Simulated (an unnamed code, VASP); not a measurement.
## One calculation of Rh, two programs

```xyz
1
Lattice="0.0000 1.8770 1.8770 1.8770 0.0000 1.8770 1.8770 1.8770 0.0000" Properties=species:S:1:pos:R:3 pbc="T T T"
Rh    0.0000    0.0000    0.0000
```

Alike in both runs: task single point; functional LDA; k mesh 23 × 23 × 23; occupations fermi-dirac, width 0.05 eV; no spin polarisation.

```csv
,VASP,unnamed code
version,VASP 6.6.1,unnamed code
potentials or method,"VASP PAW LDA potentials, release 64 (Rh_pv)","PAW with the unnamed code's default frozen-core files, scalar-relativistic"
plane-wave cutoff (eV),500,420
valence electrons in the cell,15,17
```

```csv
,VASP,unnamed code,unnamed code less VASP
pressure (GPa),1.0,0.0,-0.97
```

LDA's correlation is that of Perdew and Zunger in VASP and of Perdew and Wang (1992) in the unnamed code. VASP's potentials hold 15 valence electrons a cell and the unnamed code's 17, so a difference there can come from the potentials and not from the codes.

Time and hardware:

|  | VASP | unnamed code |
| --- | --- | --- |
| wall time | not given | 5.5 s |
| run on | 1 core | 1 thread |
| processor | Intel Xeon 8259CL | Arm Neoverse V1 |
| launch command | `mpirun -np 1 vasp_std > vasp.out` | `dft run input.yaml --threads 1 --pin off --max-ram 3072MiB --backend cpu --events-out ev --progress --plain --runs-dir out` |

Each run was timed once on a shared host, so it is rough. A time includes anything else that the run computed. The unnamed code was a development build.
